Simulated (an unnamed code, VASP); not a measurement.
# In3SbTe2: VASP beside the unnamed code

INCAR

```
SYSTEM = In3SbTe2
PREC = Accurate
ENCUT = 520
EDIFF = 1E-7
ISMEAR = -1
SIGMA = 0.05
LREAL = .False.
LASPH = .True.
NELM = 60
ALGO = Normal
ISIF = 2
LWAVE = .False.
LCHARG = .False.
GGA = PE
NBANDS = 37
```

KPOINTS

```
Automatic mesh
0
Gamma
  7 7 7
  0 0 0
```

File POSCAR:

```
In3SbTe2
1.0
   -2.2663109414      3.1671575727      6.5984964599
    2.2663109414     -3.1671575727      6.5984964599
    2.2663109414      3.1671575727     -6.5984964599
Te Sb In
2 1 3
Direct
    0.8287300000      0.3287300000      0.5000000000
    0.1712700000      0.6712700000      0.5000000000
    0.5000000000      0.0000000000      0.5000000000
    0.3390380000      0.3390380000      0.0000000000
    0.6609620000      0.6609620000      0.0000000000
    0.0000000000      0.0000000000      0.0000000000
```

input.yaml

```yaml
crystal:
  lattice:
    - [-2.2663109414, 3.1671575727, 6.5984964599]
    - [2.2663109414, -3.1671575727, 6.5984964599]
    - [2.2663109414, 3.1671575727, -6.5984964599]
  atoms:
    - { symbol: Te, position: [0.82873, 0.32873, 0.5] }
    - { symbol: Te, position: [0.17127, 0.67127, 0.5] }
    - { symbol: Sb, position: [0.5, 0.0, 0.5] }
    - { symbol: In, position: [0.339038, 0.339038, 0.0] }
    - { symbol: In, position: [0.660962, 0.660962, 0.0] }
    - { symbol: In, position: [0.0, 0.0, 0.0] }
hamiltonian:
  xc: pbe
  pseudopotentials: { kind: paw }
kpoints:
  mp_grid: { grid: [7, 7, 7] }
scf:
  occupations: { method: fermi_dirac, width: 0.05 }
output:
  forces: true
  stress: true
  eigenvalues: true
```

Alike in both runs: task single point; functional PBE; k mesh 7 × 7 × 7; occupations fermi-dirac, width 0.05 eV; no spin polarisation.

|  | VASP | unnamed code |
| --- | --- | --- |
| version | VASP 6.6.1 | unnamed code |
| potentials or method | VASP PAW PBE potentials, release 64 (Te, Sb, In_d) | unnamed-code PAW |
| plane-wave cutoff (eV) | 520 | 420 |
| valence electrons in the cell | 56 | 86 |

|  | VASP | unnamed code | unnamed code less VASP |
| --- | --- | --- | --- |
| gap on the k mesh at the Fermi level (eV) | none | none | - |
| pressure (GPa) | -1.7 | -1.7 | +0.02 |
| traceless stress, the component that is largest in VASP (GPa) | 0.68 | 0.68 | +0.001 |
| rms of the force components (eV/Å) | 0.032 | 0.032 | -0.0003 |

Atom by atom the forces differ by 0.000 eV/Å (rms over components). A gap of «none» marks a metal or a gap that the smearing closes. With one functional, cell and mesh, what is left measures potentials, basis and numerics. VASP's potentials hold 56 valence electrons a cell and the unnamed code's 86, so a difference there can come from the potentials and not from the codes.

Spin-orbit coupling is off throughout.

Run times:

|  | VASP | unnamed code |
| --- | --- | --- |
| wall time | not given | 21 s |
| run on | 1 core | 2 threads |
| processor | Intel Xeon Platinum 8259CL (Skylake/Cascade Lake) | Intel Xeon at 2.7 GHz |
| launch command | `mpirun -np 1 vasp_std > vasp.out` | `dft run input.yaml --threads 2 --pin off --max-ram 5120MiB --backend cpu --events-out ev --progress --plain --runs-dir out` |

Each time is that of a single run on a shared host, so it is rough. A run may also have computed things that aren't shown. The unnamed code was a development build. These times show the scale of the cost.
